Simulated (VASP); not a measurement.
# BeAl (P1) in VASP: further runs

BeAl is run at these levels: PBE; tasks: single point.

Program: VASP 6.6.1. These are calculated values, not measurements. Logs are shortened: lines on timing, memory, paths and dates and some standing lists are left out, and cuts for length are marked.

## (1) The cell of the first run

The typed cell holds 2 atoms: a = 3.957 Å, b = 3.949 Å, c = 3.755 Å, α = 59.70°, β = 58.73°, γ = 57.24°.

## (2) Single point, PBE

Contents of INCAR:

```
SYSTEM = BeAl
PREC = Accurate
ENCUT = 600
EDIFF = 1E-6
ISMEAR = -1
SIGMA = 0.15
LREAL = .FALSE.
LASPH = .TRUE.
NELM = 120
ALGO = Normal
ISIF = 2
LWAVE = .FALSE.
LCHARG = .TRUE.
GGA = PE
LELF = .TRUE.
LVHAR = .TRUE.
NBANDS = 10
GGA_COMPAT = .FALSE.
```

Contents of KPOINTS:

```
Automatic mesh
0
G
  3 3 3
  0 0 0
```

Contents of POSCAR:

```
BeAl
1.0
   -2.7296330000      0.0461820000      2.8638380000
   -0.0302290000      2.7019570000      2.8797900000
   -2.6758350000      2.6322060000      0.0999800000
Al Be
1 1
Direct
    0.4764810000      0.8243880000      0.9491820000
    0.6617210000      1.0072320000      1.3870880000
```

Potentials or basis: VASP PAW PBE potentials, release 64 (Al, Be).

Run with:

```bash
> cat potpaw_PBE.64/Al/POTCAR potpaw_PBE.64/Be/POTCAR > POTCAR
> mpirun -np 1 vasp_std > vasp.out
```

OUTCAR:

```text
SYSTEM = BeAl
   PREC = Accurate
   ENCUT = 600
   EDIFF = 1E-6
   ISMEAR = -1
   LREAL = .FALSE.
   LASPH = .TRUE.
   NELM = 120
   ISIF = 2
   GGA = PE

 ion  position               nearest neighbor table
   1  0.476  0.824  0.949-   2 1.72   2 2.60   2 2.61   2 2.64
   2  0.662  0.007  0.387-   1 1.72   1 2.60   1 2.61   1 2.64

  Warning from LATTYP: Got some problem with cell dimensions!
  Tried to take original basis but could not verify dimensions!
  LATTYP: Found a triclinic cell.
 ALAT       =     3.9565890843
 B/A-ratio  =     1.3587328103
 C/A-ratio  =     0.9980843082
 COS(alpha) =     0.0160524734
 COS(beta)  =     0.5411046470
 COS(gamma) =     0.7010669043

  Lattice vectors:

 A1 = (   2.7296330000,  -0.0461820000,  -2.8638380000)
 A2 = (   5.3752390000,   0.0235690000,  -0.0840280000)
 A3 = (   0.0302290000,  -2.7019570000,  -2.8797900000)

Analysis of symmetry for initial positions (statically):
=====================================================================
 Subroutine PRICEL returns:
 Original cell was already a primitive cell.

 Routine SETGRP: Setting up the symmetry group for a
 triclinic supercell.

 Subroutine GETGRP returns: Found  1 space group operations
 (whereof  1 operations were pure point group operations)
 out of a pool of  2 trial point group operations.

The static configuration has the point symmetry C_1 .

Analysis of symmetry for dynamics (positions and initial velocities):
=====================================================================
 Subroutine PRICEL returns:
 Original cell was already a primitive cell.

 Routine SETGRP: Setting up the symmetry group for a
 triclinic supercell.

 Subroutine GETGRP returns: Found  1 space group operations
 (whereof  1 operations were pure point group operations)
 out of a pool of  2 trial point group operations.

The dynamic configuration has the point symmetry C_1 .

 Subroutine INISYM returns: Found  1 space group operations
 (whereof  1 operations are pure point group operations),
 and found     1 'primitive' translations

----------------------------------------------------------------------------------------

                                     Primitive cell

  volume of cell :      40.0757

  direct lattice vectors                    reciprocal lattice vectors
    -2.729633000  0.046182000  2.863838000    -0.182406282 -0.192206778  0.178422902
    -0.030229000  2.701957000  2.879790000     0.187984112  0.184407255  0.176201077
    -2.675835000  2.632206000  0.099980000    -0.189765201  0.193987864 -0.184000667

  length of vectors
     3.956589084  3.949009479  3.754809899     0.319453016  0.316845201  0.327869438

  position of ions in fractional coordinates (direct lattice)
     0.476481000  0.824388000  0.949182000
     0.661721000  0.007232000  0.387088000

  ion indices of the primitive-cell ions
   primitive index   ion index
                 1           1
                 2           2

----------------------------------------------------------------------------------------

 KPOINTS: Automatic mesh

Automatic generation of k-mesh.
 Grid dimensions read from file:
 generate k-points for:    3    3    3

 Generating k-lattice:

  Cartesian coordinates                     Fractional coordinates (reciprocal lattice)
    -0.060802094 -0.064068926  0.059474301     0.333333333  0.000000000  0.000000000
     0.062661371  0.061469085  0.058733692     0.000000000  0.333333333  0.000000000
    -0.063255067  0.064662621 -0.061333556    -0.000000000 -0.000000000  0.333333333

  Length of vectors
     0.106484339  0.105615067  0.109289813

  Shift w.r.t. Gamma in fractional coordinates (k-lattice)
     0.000000000  0.000000000  0.000000000

 Subroutine IBZKPT returns following result:
 ===========================================

 Found     14 irreducible k-points:

 Following reciprocal coordinates:
            Coordinates               Weight
  0.000000  0.000000  0.000000      1.000000
  0.333333 -0.000000  0.000000      2.000000
 -0.000000  0.333333  0.000000      2.000000
  0.333333  0.333333  0.000000      2.000000
 -0.333333  0.333333 -0.000000      2.000000
  0.000000  0.000000  0.333333      2.000000
  0.333333  0.000000  0.333333      2.000000
 -0.333333  0.000000  0.333333      2.000000
  0.000000  0.333333  0.333333      2.000000
  0.333333  0.333333  0.333333      2.000000
 -0.333333  0.333333  0.333333      2.000000
  0.000000 -0.333333  0.333333      2.000000
  0.333333 -0.333333  0.333333      2.000000
 -0.333333 -0.333333  0.333333      2.000000
   k-points           NKPTS =     14   k-points in BZ     NKDIM =     14   number of bands    NBANDS=     10
   number of dos      NEDOS =    301   number of ions     NIONS =      2
   total plane-waves  NPLWV =  30720
   dimension x,y,z NGX =    32 NGY =   32 NGZ =   30
   dimension x,y,z NGXF=    64 NGYF=   64 NGZF=   60
   ions per type =               1   1
   NGX,Y,Z   is equivalent  to a cutoff of  13.45, 13.47, 13.28 a.u.
   NGXF,Y,Z  is equivalent  to a cutoff of  26.89, 26.94, 26.57 a.u.
 SYSTEM =  BeAl
   PREC   = accura    normal or accurate (medium, high low for compatibility)
   ISTART =      0    job   : 0-new  1-cont  2-samecut
   ICHARG =      2    charge: 1-file 2-atom 10-const
   ISPIN  =      1    spin polarized calculation?
   LNONCOLLINEAR =      F non collinear calculations
   LSORBIT =      F    spin-orbit coupling
   LASPH  =      T    aspherical Exc in radial PAW
   ENCUT  =  600.0 eV  44.10 Ry    6.64 a.u.   7.90  7.89  7.50*2*pi/ulx,y,z
   NELM   =    120;   NELMIN=  2; NELMDL= -5     # of ELM steps
   EDIFF  = 0.1E-05   stopping-criterion for ELM
   LREAL  =      F    real-space projection
   EDIFFG = 0.1E-04   stopping-criterion for IOM
   NSW    =      0    number of steps for IOM
   IBRION =     -1    ionic relax: 0-MD 1-quasi-New 2-CG
   NFREE  =      0    steps in history (QN), initial steepest desc. (CG)
   ISIF   =      2    stress and relaxation
   ISYM   =      2    0-nonsym 1-usesym 2-fastsym
   POTIM  = 0.5000    time-step for ionic-motion
   TEBEG  =    0.0;   TEEND  =   0.0 temperature during run
   PSTRESS=    0.0 pullay stress
   NELECT =       5.0000    total number of electrons
   NUPDOWN=      -1.0000    fix difference up-down
   EMIN   =  10.00;   EMAX   =-10.00  energy-range for DOS
   EFERMI =   0.00;   METHOD = LEGACY
   ISMEAR =    -1;   SIGMA  =   0.15  broadening in eV -4-tet -1-fermi 0-gaus
   EFERMI_NEDOS =   21; number of points for ismear=-14 and -15
   IALGO  =     38    algorithm
   IMIX   =      4    mixing-type and parameters
     AMIX     =   0.40;   BMIX     =  1.00
     AMIX_MAG =   1.60;   BMIX_MAG =  1.00
  volume/ion in A,a.u.               =      20.04       135.22
  Fermi-wavevector in a.u.,A,eV,Ry     =   0.818034  1.545859  9.104732  0.669179
  Thomas-Fermi vector in A             =   1.928588
   LORBIT       =      0    0 simple, 1 ext, 2 COOP (PROOUT), +10 PAW based schemes
   GGA     = PE    functional components
   LHFCALC =     F    Hartree Fock is set to
   AEXX    =    0.0000 exact exchange contribution
   IVDW    =     0    specifies the selected vdW correction
   LEPSILON=     F    determine dielectric tensor
   LRPA    =     F    only Hartree local field effects (RPA)
 non-spin polarized calculation
  energy-cutoff  :      600.00
  volume of cell :       40.08
 maximum number of plane-waves:      1349
   NGX = 15   NGY = 15   NGZ = 15

 number of electron       5.0000000 magnetization

 Free energy of the ion-electron system (eV)
  ---------------------------------------------------
  ext. energy  EPLUGINS =         0.00000000
  ---------------------------------------------------
  free energy    TOTEN  =        -3.54416848 eV

  energy without entropy =       -3.49270868  energy(sigma->0) =       -3.51843858

 E-fermi :   3.1214     XC(G=0):  -8.4339

 val. band max:        3.0907187360   @ k =   0.0000   0.3333   0.3333
 cond. band min:       3.1361082601   @ k =   0.3333   0.0000   0.3333
 fundamental gap:      0.0453895241
 Fermi energy:         3.1214372608

 k-point     1 :       0.0000    0.0000    0.0000
  band No.  band energies     occupation
      1      -5.0306      2.00000
      2       4.5340      0.00016
      3       6.0185      0.00000
      4       6.2350      0.00000
      5       7.9157      0.00000
      6       8.3126      0.00000
      7      10.0441      0.00000
      8      11.7548      0.00000
      9      13.1699      0.00000
     10      13.2107      0.00000

 k-point     2 :       0.3333   -0.0000    0.0000
  band No.  band energies     occupation
      1      -3.6124      2.00000
      2       1.0740      2.00000
      3       4.2735      0.00092
      4       5.5110      0.00000
      5       7.3912      0.00000
      6       8.3491      0.00000
      7      10.7839      0.00000
      8      12.0600      0.00000
      9      13.6020      0.00000
     10      14.1645      0.00000

 k-point     3 :      -0.0000    0.3333    0.0000
  band No.  band energies     occupation
      1      -3.6432      2.00000
      2       1.0259      2.00000
      3       4.3747      0.00047
      4       5.4978      0.00000
      5       7.4222      0.00000
      6       8.3162      0.00000
      7      10.9669      0.00000
      8      12.1484      0.00000
      9      13.6701      0.00000
     10      14.2037      0.00000
[... 118 lines left out ...]
 k-point    13 :       0.3333   -0.3333    0.3333
  band No.  band energies     occupation
      1      -1.8738      2.00000
      2       0.7099      2.00000
      3       1.0096      2.00000
      4       3.8797      0.01268
      5       6.4784      0.00000
      6      10.5006      0.00000
      7      11.7719      0.00000
      8      12.5645      0.00000
      9      14.1454      0.00000
     10      15.2115      0.00000

 k-point    14 :      -0.3333   -0.3333    0.3333
  band No.  band energies     occupation
      1      -1.6420      2.00000
      2       0.1956      2.00000
      3       0.7845      2.00000
      4       4.1249      0.00248
      5       7.7625      0.00000
      6      10.2992      0.00000
      7      11.5673      0.00000
      8      12.6425      0.00000
      9      14.0398      0.00000
     10      14.4766      0.00000

------------------------ aborting loop because EDIFF is reached ----------------------------------------

  FORCE on cell =-STRESS in cart. coord.  units (eV):
  Direction    XX          YY          ZZ          XY          YZ          ZX
  --------------------------------------------------------------------------------------
  -------------------------------------------------------------------------------------
  Total        3.6050050      3.3765724      3.7582046     -5.6125836     -5.4596132      5.4428418
  in kB      144.1236882    134.9912348    150.2484237   -224.3842237   -218.2686554    217.5981570
  external PRESSURE =     143.1211156 kB  Pullay stress =       0.0000000 kB

 VOLUME and BASIS-vectors are now :
 -----------------------------------------------------------------------------
  energy-cutoff  :      600.00
  volume of cell :       40.08
      direct lattice vectors                 reciprocal lattice vectors
    -2.729633000  0.046182000  2.863838000    -0.182406282 -0.192206778  0.178422902
    -0.030229000  2.701957000  2.879790000     0.187984112  0.184407255  0.176201077
    -2.675835000  2.632206000  0.099980000    -0.189765201  0.193987864 -0.184000667

 POSITION                                       TOTAL-FORCE (eV/Angst)
 -----------------------------------------------------------------------------------
     -3.86539      4.74791      3.83353        -5.762666      5.626517     -5.802262
     -2.84226      1.06900      1.95459         5.762666     -5.626517      5.802262
 -----------------------------------------------------------------------------------
    total drift:                                0.000225     -0.000277      0.000153

  FREE ENERGIE OF THE ION-ELECTRON SYSTEM (eV)
  ---------------------------------------------------
  free  energy   TOTEN  =        -3.5441684795 eV

  energy  without entropy=       -3.4927086804  energy(sigma->0) =       -3.51843858
```

Run time: 3.3 s. Hardware: 1 thread of Intel Xeon 6975P-C (Granite Rapids), shared host; peak memory 0.16 GiB.

Results:

- Free energy: -3.5442 eV
- Pressure: 14.3 GPa
- Largest force: 9.926 eV/Å

Forces on the atoms (eV/Å):
```
Al  -5.763  5.627 -5.802
Be   5.763 -5.627  5.802
```

Stress tensor (GPa, compression positive):
```
 14.41 -22.44  21.76
-22.44  13.50 -21.83
 21.76 -21.83  15.02
```

Caveat: the k points lie up to 0.69 Å⁻¹ apart; forces of over 1 eV/Å act on the atoms, so gaps and moduli don't describe the material at rest.

## (3) Single point, PBE

Contents of INCAR:

```
ALGO = Normal
EDIFF = 1E-6
ENCUT = 600
GGA = PE
GGA_COMPAT = F
ISIF = 2
ISMEAR = -1
LASPH = T
LCHARG = T
LELF = T
LREAL = F
LVHAR = T
LWAVE = F
NBANDS = 10
NELM = 120
PREC = Accurate
SIGMA = 0.15
```

Contents of KPOINTS:

```
k-points
0
Gamma
  3 3 3
```

POSCAR is that of step 2.

Potentials or basis: VASP PAW PBE potentials, release 64 (Al, Be).

Run with:

```bash
> cat potpaw_PBE.64/Al/POTCAR potpaw_PBE.64/Be/POTCAR > POTCAR
> mpirun -np 1 vasp_std > vasp.out
```

Wall time 3.3 s (1 thread of Intel Xeon 6975P-C (Granite Rapids), shared host); peak memory 0.16 GiB.

It converged, with:

* Free energy: -3.5442 eV
* Pressure: 14.3 GPa
* Largest force: 9.926 eV/Å

Forces on the atoms (eV/Å):
```
Al  -5.763  5.627 -5.802
Be   5.763 -5.627  5.802
```

Stress tensor (GPa, compression positive):
```
 14.41 -22.44  21.76
-22.44  13.50 -21.83
 21.76 -21.83  15.02
```

Levels at points of the mesh, in eV from the Fermi level:
```tsv
k point	band 1	band 2	band 3	band 4	band 5	band 6
(0.00, 0.00, 0.00)	-8.15	1.41	2.90	3.11	4.79	5.19
```

Caveat: the k points lie up to 0.69 Å⁻¹ apart; forces of over 1 eV/Å act on the atoms, so gaps and moduli don't describe the material at rest.
